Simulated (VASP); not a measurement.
The system is BN.

```
B N
1.0
     2.53600    0.00000    0.00000
    -1.26800    2.19624    0.00000
     0.00000    0.00000    4.19900
B N
2 2
Direct
  0.66667 0.33333 0.00000
  0.33333 0.66667 0.50000
  0.66667 0.33333 0.37500
  0.33333 0.66667 0.87500
```

```yaml
Program: VASP 6.6.1
Task: relaxation of cell and atoms
Functional: PBE
Potentials_or_basis: VASP PAW PBE potentials, release 64 (B, N)
Cutoff: 600 eV
k_mesh: 9 × 9 × 6
Occupations: gaussian, width 0.1 eV
Spin: no spin polarisation
```

At the start: pressure 8.0 GPa; volume 5.85 Å³/atom.

**Question.** How do energy, volume and symmetry change on relaxing?

**Answer.** Over 3 steps the energy falls by 3.0 meV/atom and the volume is 5.97 Å³/atom (+2.1 %); space group P6_3mc (No. 186, to 0.1 Å) before and after.

Step by step:
```csv
step,energy change (eV),largest force (eV/Å),pressure (GPa),volume (Å³)
1,0.0000,0.0577,7.99,23.39
2,0.0010,0.1019,-7.70,24.39
3,-0.0120,0.0246,0.02,23.87
```

Final structure:
```xyz
4
Lattice="2.5543 0.0000 0.0000 -1.2771 2.2121 0.0000 0.0000 0.0000 4.2249" Properties=species:S:1:pos:R:3 pbc="T T T"
B     1.2771    0.7374    0.0014
B     0.0000    1.4747    2.1138
N     1.2771    0.7374    1.5830
N     0.0000    1.4747    3.6954
```

Caveat: the relaxation stopped at a loose force limit of 0.05 eV/Å, so its end isn't a converged minimum.

Timing: the PBE cell relaxation behind this (4 atoms in its input) took 29 s (wall time) on one MPI rank of Intel Xeon 8481C. Launch command: `mpirun -np 1 vasp_std > vasp.out`. The host was shared, so the time is rough.
